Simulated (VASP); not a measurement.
# Zn27Se27O (a cell with a defect) in VASP: single point with PBE

Aim: the single point of Zn27Se27O (a cell with a defect) with PBE.

Program: VASP 6.6.1. These are calculated values, not measurements. Logs are shortened: lines on timing, memory, paths and dates and some standing lists are left out, and cuts for length are marked.

## (1) The cell of the first run

The cell holds a defect, 55 atoms: a = 12.017 Å, b = 12.017 Å, c = 12.017 Å, α = 60.00°, β = 60.00°, γ = 60.00°.

## (2) Single point, PBE

Input file INCAR:

```
SYSTEM = Zn27Se27O
  PREC = Accurate
  ENCUT = 520
  EDIFF = 1E-6
  ISMEAR = -1
  SIGMA = 0.01
  LREAL = Auto
  LASPH = .True.
  NELM = 120
  ALGO = Normal
  ISIF = 2
  LWAVE = .False.
  LCHARG = .False.
  GGA = PE
  NELECT = 494.0
  NBANDS = 279
  GGA_COMPAT = .False.
```

Input file KPOINTS:

```
Automatic mesh
0
Gamma
  1 1 1
  0.25 0.25 0.25
```

Input file POSCAR:

```
Zn27Se27O
1.0
    0.0000000000      8.4973275000      8.4973275000
    8.4973275000      0.0000000000      8.4973275000
    8.4973275000      8.4973275000      0.0000000000
Zn Se O
27 27 1
Direct
   -0.0002243058      0.0050839514      0.0014157392
   -0.0020578235      0.0046775883      0.3318924685
   -0.0084040541      0.0355242281      0.6582796768
    0.0007419392      0.3364467828      0.0011885502
   -0.0034350212      0.3401972561      0.3339183408
    0.0001203908      0.3426341988      0.6664231783
    0.0214691031      0.6544297604      0.0046877092
   -0.0046842963      0.6708458630      0.3281203414
   -0.0135830354      0.6676564485      0.6529238163
    0.3367069234      0.0005653542      0.0031882966
    0.3310444960     -0.0034087776      0.3422052993
    0.3349689064      0.0050073979      0.6662143480
    0.3410374026      0.3239028389      0.0074980634
    0.3322353411      0.3372560961      0.3342040777
    0.3347749631      0.3364372504      0.6671707663
    0.3385969883      0.6702672693      0.0050528240
    0.3301142036      0.6702788024      0.3401338244
    0.3386354710      0.6541245468      0.6880519199
    0.6755539904     -0.0033593503     -0.0023430308
    0.6654467537      0.0033111587      0.3319051784
    0.6653655517      0.0046681736      0.6644004247
    0.6677723673      0.3372599797     -0.0013343607
    0.6657576750      0.3376766401      0.3322251614
    0.6677179972      0.3401758376      0.6628578809
    0.6735581864      0.6702625620     -0.0033484057
    0.6600624137      0.6747250238      0.3265780329
    0.6619149374      0.6707797246      0.6616369676
    0.0862652405      0.0865828697      0.0819515312
    0.0805376749      0.0928721413      0.4111138473
    0.0845512310      0.0923465054      0.7509854716
    0.0907432955      0.4080051640      0.0880344438
    0.0817986008      0.4211926044      0.4164738266
    0.0841379245      0.4235693517      0.7505410966
    0.0887080673      0.7558465294      0.0810853177
    0.0800768242      0.7549139421      0.4060243647
    0.0411973059      0.7979358216      0.7075437542
    0.4242761033      0.0743052448      0.0908656280
    0.4150984530      0.0867611022      0.4172454810
    0.4154414432      0.0865573323      0.7527523212
    0.4178726194      0.4193630880      0.0842970334
    0.4153362337      0.4195588554      0.4179978940
    0.4217734341      0.4078350517      0.7571895987
    0.4226135217      0.7506501897      0.0891445575
    0.4086074122      0.7466532271      0.4342251137
    0.4148364883      0.7557719177      0.7551418372
    0.7507879978      0.0867715761      0.0815455801
    0.7481331042      0.0874310188      0.4146116529
    0.7445397391      0.0928370714      0.7470912472
    0.7515550036      0.4195568548      0.0817754759
    0.7470991321      0.4239902487      0.4134610558
    0.7501512093      0.4211409411      0.7482030674
    0.7676887821      0.7467023014      0.0750565398
    0.7456320826      0.7536423658      0.4119980076
    0.7395634686      0.7549020560      0.7465803807
    0.1488290289      0.6712481071      0.8149930669
```

Potentials or basis: VASP PAW PBE potentials, release 64 (Zn, Se, O).

Started as:

```sh
cat potpaw_PBE.64/Zn/POTCAR potpaw_PBE.64/Se/POTCAR potpaw_PBE.64/O/POTCAR > POTCAR
mpirun -np 1 vasp_std > vasp.out
```

OUTCAR:

```text
SYSTEM = Zn27Se27O
   PREC = Accurate
   ENCUT = 520
   EDIFF = 1E-6
   ISMEAR = -1
   LREAL = Auto
   LASPH = .True.
   NELM = 120
   ISIF = 2
   GGA = PE
   NELECT = 494.0

 ion  position               nearest neighbor table
   1  1.000  0.005  0.001-  28 2.44  46 2.44  34 2.45  30 2.46
   2  0.998  0.005  0.332-  47 2.45  28 2.45  35 2.45  29 2.45
   3  0.992  0.036  0.658-  30 2.39  36 2.41  48 2.44  29 2.44
   4  0.001  0.336  0.001-  31 2.44  49 2.45  28 2.45  33 2.46
   5  0.997  0.340  0.334-  31 2.42  29 2.43  32 2.44  50 2.45
   6  0.000  0.343  0.666-  33 2.44  32 2.45  51 2.45  30 2.46
[... 27 lines left out ...]
  34  0.089  0.756  0.081-   7 2.41   8 2.43   1 2.45  16 2.45
  35  0.080  0.755  0.406-   8 2.42   9 2.43   2 2.45  17 2.46
  36  0.041  0.798  0.708-  55 1.84   9 2.41   3 2.41
  37  0.424  0.074  0.091-  10 2.44  13 2.45  19 2.47  11 2.47
  38  0.415  0.087  0.417-  12 2.44  11 2.45  20 2.46  14 2.46
  39  0.415  0.087  0.753-  12 2.44  15 2.45  21 2.45  10 2.46
  40  0.418  0.419  0.084-  13 2.45  22 2.45  14 2.45  16 2.46
  41  0.415  0.420  0.418-  15 2.45  14 2.45  23 2.46  17 2.46
  42  0.422  0.408  0.757-  24 2.42  18 2.42  15 2.44  13 2.46
[... 10 lines left out ...]
  53  0.746  0.754  0.412-  27 2.45   8 2.45  20 2.45  26 2.45
  54  0.740  0.755  0.747-  27 2.42   9 2.43  21 2.45  25 2.46
  55  0.149  0.671  0.815-  36 1.84  18 1.98   7 1.98

  LATTYP: Found a face centered cubic cell.
 ALAT       =    16.9946550000

  Lattice vectors:

 A1 = (   0.0000000000,   8.4973275000,   8.4973275000)
 A2 = (   8.4973275000,   0.0000000000,   8.4973275000)
 A3 = (   8.4973275000,   8.4973275000,   0.0000000000)

Analysis of symmetry for initial positions (statically):
=====================================================================
 Subroutine PRICEL returns:
 Original cell was already a primitive cell.

 Routine SETGRP: Setting up the symmetry group for a
 face centered cubic supercell.

 Subroutine GETGRP returns: Found  1 space group operations
 (whereof  1 operations were pure point group operations)
 out of a pool of 48 trial point group operations.

The static configuration has the point symmetry C_1 .

Analysis of symmetry for dynamics (positions and initial velocities):
=====================================================================
 Subroutine PRICEL returns:
 Original cell was already a primitive cell.

 Routine SETGRP: Setting up the symmetry group for a
 face centered cubic supercell.

 Subroutine GETGRP returns: Found  1 space group operations
 (whereof  1 operations were pure point group operations)
 out of a pool of 48 trial point group operations.

The dynamic configuration has the point symmetry C_1 .

 Subroutine INISYM returns: Found  1 space group operations
 (whereof  1 operations are pure point group operations),
 and found     1 'primitive' translations

----------------------------------------------------------------------------------------

                                     Primitive cell

  volume of cell :    1227.0918

  direct lattice vectors                    reciprocal lattice vectors
     0.000000000  8.497327500  8.497327500    -0.058842030  0.058842030  0.058842030
     8.497327500  0.000000000  8.497327500     0.058842030 -0.058842030  0.058842030
     8.497327500  8.497327500  0.000000000     0.058842030  0.058842030 -0.058842030

  length of vectors
    12.017035794 12.017035794 12.017035794     0.101917386  0.101917386  0.101917386

  position of ions in fractional coordinates (direct lattice)
     0.999775694  0.005083951  0.001415739
     0.997942176  0.004677588  0.331892469
     0.991595946  0.035524228  0.658279677
     0.000741939  0.336446783  0.001188550
     0.996564979  0.340197256  0.333918341
     0.000120391  0.342634199  0.666423178
[... 47 lines left out ...]
     0.739563469  0.754902056  0.746580381
     0.148829029  0.671248107  0.814993067

  ion indices of the primitive-cell ions
   primitive index   ion index
                 1           1
                 2           2
                 3           3
                 4           4
                 5           5
                 6           6
[... 47 lines left out ...]
                54          54
                55          55

----------------------------------------------------------------------------------------

 KPOINTS: Automatic mesh

Automatic generation of k-mesh.
 Grid dimensions read from file:
 generate k-points for:    1    1    1

 Generating k-lattice:

  Cartesian coordinates                     Fractional coordinates (reciprocal lattice)
    -0.058842030  0.058842030  0.058842030     1.000000000  0.000000000  0.000000000
     0.058842030 -0.058842030  0.058842030     0.000000000  1.000000000  0.000000000
     0.058842030  0.058842030 -0.058842030     0.000000000  0.000000000  1.000000000

  Length of vectors
     0.101917386  0.101917386  0.101917386

  Shift w.r.t. Gamma in fractional coordinates (k-lattice)
     0.250000000  0.250000000  0.250000000

 Subroutine IBZKPT returns following result:
 ===========================================

 Found      4 irreducible k-points:

 Following reciprocal coordinates:
            Coordinates               Weight
  0.250000  0.250000  0.250000      2.000000
  0.250000  0.000000  0.000000      2.000000
  0.000000  0.000000 -0.250000      2.000000
  0.000000  0.250000  0.000000      2.000000
   k-points           NKPTS =      4   k-points in BZ     NKDIM =      4   number of bands    NBANDS=    279
   number of dos      NEDOS =    301   number of ions     NIONS =     55
   total plane-waves  NPLWV = 729000
   dimension x,y,z NGX =    90 NGY =   90 NGZ =   90
   dimension x,y,z NGXF=   180 NGYF=  180 NGZF=  180
   ions per type =              27  27   1
   NGX,Y,Z   is equivalent  to a cutoff of  12.45, 12.45, 12.45 a.u.
   NGXF,Y,Z  is equivalent  to a cutoff of  24.90, 24.90, 24.90 a.u.
 SYSTEM =  Zn27Se27O
   PREC   = accura    normal or accurate (medium, high low for compatibility)
   ISTART =      0    job   : 0-new  1-cont  2-samecut
   ICHARG =      2    charge: 1-file 2-atom 10-const
   ISPIN  =      1    spin polarized calculation?
   LNONCOLLINEAR =      F non collinear calculations
   LSORBIT =      F    spin-orbit coupling
   LASPH  =      T    aspherical Exc in radial PAW
   ENCUT  =  520.0 eV  38.22 Ry    6.18 a.u.  22.34 22.34 22.34*2*pi/ulx,y,z
   NELM   =    120;   NELMIN=  2; NELMDL= -5     # of ELM steps
   EDIFF  = 0.1E-05   stopping-criterion for ELM
   LREAL  =      T    real-space projection
   EDIFFG = 0.1E-04   stopping-criterion for IOM
   NSW    =      0    number of steps for IOM
   IBRION =     -1    ionic relax: 0-MD 1-quasi-New 2-CG
   NFREE  =      0    steps in history (QN), initial steepest desc. (CG)
   ISIF   =      2    stress and relaxation
   ISYM   =      2    0-nonsym 1-usesym 2-fastsym
   POTIM  = 0.5000    time-step for ionic-motion
   TEBEG  =    0.0;   TEEND  =   0.0 temperature during run
   PSTRESS=    0.0 pullay stress
   NELECT =     494.0000    total number of electrons
   NUPDOWN=      -1.0000    fix difference up-down
   EMIN   =  10.00;   EMAX   =-10.00  energy-range for DOS
   EFERMI =   0.00;   METHOD = LEGACY
   ISMEAR =    -1;   SIGMA  =   0.01  broadening in eV -4-tet -1-fermi 0-gaus
   EFERMI_NEDOS =   21; number of points for ismear=-14 and -15
   IALGO  =     38    algorithm
   IMIX   =      4    mixing-type and parameters
     AMIX     =   0.40;   BMIX     =  1.00
     AMIX_MAG =   1.60;   BMIX_MAG =  1.00
  volume/ion in A,a.u.               =      22.31       150.56
  Fermi-wavevector in a.u.,A,eV,Ry     =   1.208810  2.284320 19.881134  1.461222
  Thomas-Fermi vector in A             =   2.344407
   LORBIT       =      0    0 simple, 1 ext, 2 COOP (PROOUT), +10 PAW based schemes
   GGA     = PE    functional components
   LHFCALC =     F    Hartree Fock is set to
   AEXX    =    0.0000 exact exchange contribution
   IVDW    =     0    specifies the selected vdW correction
   LEPSILON=     F    determine dielectric tensor
   LRPA    =     F    only Hartree local field effects (RPA)
 non-spin polarized calculation
  energy-cutoff  :      520.00
  volume of cell :     1227.09
 maximum number of plane-waves:     33081
 NGX is ok and might be reduce to    90
   NGX = 45   NGY = 45   NGZ = 45

 number of electron     493.9999992 magnetization

 Free energy of the ion-electron system (eV)
  ---------------------------------------------------
  ext. energy  EPLUGINS =         0.00000000
  ---------------------------------------------------
  free energy    TOTEN  =      -156.64128805 eV

  energy without entropy =     -156.64128805  energy(sigma->0) =     -156.64128805

 E-fermi :   3.7948     XC(G=0):  -9.4004

 val. band max:        3.5558783309   @ k =   0.2500   0.2500   0.2500
 cond. band min:       4.0802543073   @ k =   0.0000   0.2500   0.0000
 fundamental gap:      0.5243759763
 Fermi energy:         3.7947646526

 k-point     1 :       0.2500    0.2500    0.2500
  band No.  band energies     occupation
      1     -17.1012      2.00000
      2     -11.5232      2.00000
      3     -11.2063      2.00000
      4     -11.0705      2.00000
      5     -11.0498      2.00000
      6     -11.0207      2.00000
[... 251 lines left out ...]
    258       5.0910      0.00000
    259       5.1027      0.00000

 k-point     2 :       0.2500    0.0000    0.0000
  band No.  band energies     occupation
      1     -17.1012      2.00000
      2     -11.5227      2.00000
      3     -11.2149      2.00000
      4     -11.0636      2.00000
      5     -11.0585      2.00000
      6     -11.0134      2.00000
[... 251 lines left out ...]
    258       5.0591      0.00000
    259       5.1138      0.00000

 k-point     3 :       0.0000    0.0000   -0.2500
  band No.  band energies     occupation
      1     -17.1012      2.00000
      2     -11.5227      2.00000
      3     -11.2149      2.00000
      4     -11.0637      2.00000
      5     -11.0585      2.00000
      6     -11.0133      2.00000
[... 251 lines left out ...]
    258       5.0591      0.00000
    259       5.1139      0.00000

 k-point     4 :       0.0000    0.2500    0.0000
  band No.  band energies     occupation
      1     -17.1012      2.00000
      2     -11.5235      2.00000
      3     -11.2109      2.00000
      4     -11.0678      2.00000
      5     -11.0503      2.00000
      6     -11.0210      2.00000
[... 251 lines left out ...]
    258       5.0843      0.00000
    259       5.0918      0.00000
 [bands above 259 left out]

------------------------ aborting loop because EDIFF is reached ----------------------------------------

  FORCE on cell =-STRESS in cart. coord.  units (eV):
  Direction    XX          YY          ZZ          XY          YZ          ZX
  --------------------------------------------------------------------------------------
  -------------------------------------------------------------------------------------
  Total       51.3342850     55.0772096     51.3442291      0.4540100      0.4792376      3.3718151
  in kB       67.0256499     71.9126752     67.0386335      0.5927873      0.6257263      4.4024788
  external PRESSURE =      68.6589862 kB  Pullay stress =       0.0000000 kB

 VOLUME and BASIS-vectors are now :
 -----------------------------------------------------------------------------
  energy-cutoff  :      520.00
  volume of cell :     1227.09
      direct lattice vectors                 reciprocal lattice vectors
     0.000000000  8.497327500  8.497327500    -0.058842030  0.058842030  0.058842030
     8.497327500  0.000000000  8.497327500     0.058842030 -0.058842030  0.058842030
     8.497327500  8.497327500  0.000000000     0.058842030  0.058842030 -0.058842030

 POSITION                                       TOTAL-FORCE (eV/Angst)
 -----------------------------------------------------------------------------------
      0.05523      8.50745      8.53862        -0.013532     -0.029362     -0.019644
      2.85995     11.30004      8.51959        -0.003841     -0.020234     -0.010391
      5.89548     14.01953      8.72778        -0.030569     -0.054300     -0.026624
      2.86900      0.01640      2.86520        -0.013385     -0.013745     -0.011557
      5.72818     11.30555     11.35891        -0.018464     -0.029416     -0.032258
      8.57429      5.66384      2.91250        -0.016562     -0.028169     -0.017129
[... 47 lines left out ...]
     12.75859     12.62825     12.69896         0.049113      0.025581      0.008214
     12.62908      8.18991      6.96846         0.043016      0.098739      0.036466
 -----------------------------------------------------------------------------------
    total drift:                               -0.016776     -0.008110     -0.029557

  FREE ENERGIE OF THE ION-ELECTRON SYSTEM (eV)
  ---------------------------------------------------
  free  energy   TOTEN  =      -156.6412880497 eV

  energy  without entropy=     -156.6412880497  energy(sigma->0) =     -156.64128805
```

It took 2.1 h on 1 thread of AMD EPYC 7R43 (Zen 3), shared host; peak memory 1.9 GiB.

Results:

```yaml
Free_energy: -156.6413 eV
Largest_force: 0.134 eV/Å
```

Forces on the atoms (eV/Å):
```
Zn  -0.014 -0.029 -0.020
Zn  -0.004 -0.020 -0.010
Zn  -0.031 -0.054 -0.027
Zn  -0.013 -0.014 -0.012
Zn  -0.018 -0.029 -0.032
Zn  -0.017 -0.028 -0.017
Zn  -0.004 -0.016 -0.053
Zn  -0.024 -0.026 -0.023
Zn   0.012 -0.013  0.014
Zn  -0.018 -0.017 -0.018
Zn  -0.028 -0.044 -0.032
Zn  -0.019 -0.028 -0.013
Zn  -0.033 -0.043 -0.032
Zn  -0.026 -0.022 -0.026
Zn  -0.012 -0.013 -0.013
Zn  -0.036 -0.010 -0.035
Zn  -0.025 -0.012 -0.028
Zn  -0.055 -0.024 -0.001
Zn  -0.035 -0.044 -0.026
Zn  -0.021 -0.023 -0.020
Zn  -0.010 -0.019 -0.003
Zn  -0.027 -0.022 -0.026
Zn  -0.020 -0.024 -0.019
Zn  -0.030 -0.030 -0.023
Zn  -0.029 -0.011 -0.023
Zn  -0.021 -0.027 -0.018
Zn  -0.020 -0.027 -0.026
Se   0.028  0.019  0.021
Se   0.009  0.041  0.018
Se   0.018  0.050  0.018
Se  -0.007  0.025  0.010
Se   0.023  0.025  0.024
Se   0.018  0.046  0.018
Se   0.031  0.039  0.002
Se   0.008  0.026  0.048
Se  -0.027 -0.129 -0.027
Se   0.020  0.026  0.018
Se   0.025  0.023  0.032
Se   0.019  0.018  0.028
Se   0.034  0.012  0.033
Se   0.014  0.013  0.041
Se   0.006  0.029 -0.009
Se   0.015  0.024  0.015
Se   0.036  0.008  0.007
Se   0.005  0.040  0.033
Se   0.034  0.024  0.026
Se   0.023  0.028  0.023
Se   0.021  0.040  0.008
Se   0.042  0.014  0.014
Se   0.021  0.035  0.022
Se   0.023  0.025  0.023
Se   0.010  0.009  0.032
Se   0.036  0.038  0.036
Se   0.049  0.026  0.008
O    0.043  0.099  0.036
```

Caveat: the cell carries a net charge on a neutralising background, which shifts energy and pressure; the cell is charged against a uniform background, so pressure and absolute levels hang on convention.
